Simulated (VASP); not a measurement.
Wanted: the native input for a VASP 6.6.1 run.

- Task: single point
- Functional: r2SCAN
- Potentials or basis: VASP PAW PBE potentials, release 64 (Cr_pv)
- Cutoff: 520 eV
- k mesh: 20 × 20 × 10
- Occupations: gaussian, width 0.05 eV
- Spin: no spin polarisation
- Dipole correction: no
- Further INCAR settings: ALGO = Normal; EDIFF = 1e-06; NBANDS = 19

Crystal: Cr.

```
CELL_PARAMETERS angstrom
2.45517 0.00000 0.00000
-1.22758 2.12624 0.00000
0.00000 0.00000 4.47909
ATOMIC_POSITIONS crystal
Cr 0.33333 0.66667 0.75000
Cr 0.66667 0.33333 0.25000
```

This isn't the form of Cr at room conditions, which is bcc.

One way to write it, as run:

POSCAR

```
Cr
1.0
    2.4551685140      0.0000000000      0.0000000000
   -1.2275842570      2.1262383037      0.0000000000
    0.0000000000      0.0000000000      4.4790908306
Cr
2
Direct
    0.3333333333      0.6666666667      0.7500000000
    0.6666666667      0.3333333333      0.2500000000
```

INCAR.step1

```
PREC = Accurate
ENCUT = 520
ISMEAR = 0
SIGMA = 0.05
LREAL = False
LASPH = True
NELM = 100
NBANDS = 19
GGA = PE
ALGO = Normal
EDIFF = 1E-4
LWAVE = True
LCHARG = False
```

INCAR.step2

```
PREC = Accurate
ENCUT = 520
EDIFF = 1E-6
ISMEAR = 0
SIGMA = 0.05
LREAL = False
LASPH = True
NELM = 100
ALGO = Normal
ISIF = 2
LWAVE = False
LCHARG = False
METAGGA = R2SCAN
LMIXTAU = True
NBANDS = 19
ISTART = 1
```

KPOINTS

```
regular mesh
0
Gamma
  20 20 10
```

Potentials or basis: VASP PAW PBE potentials, release 64 (Cr_pv).

The run is started by

```console
$ cat potpaw_PBE.64/Cr_pv/POTCAR > POTCAR
$ cp INCAR.step1 INCAR
$ mpirun -np 1 vasp_std > vasp.out
$ cp INCAR.step2 INCAR
$ mpirun -np 1 vasp_std > vasp.out
```

It gave:

| Quantity | Value |
| --- | --- |
| Pressure | 0.7 GPa |
| Band gap on the k mesh | zero (bands 12 and 13 overlap by 1.52 eV) |

Caveat: the PAW data sets were made with another functional, which shifts forces and pressure a little; the run has no spin polarisation.

It took 5.4 min on 1 thread of Intel(R) Xeon(R) Platinum 8488C (Sapphire Rapids), with other jobs on the host, peak memory 0.21 GiB.
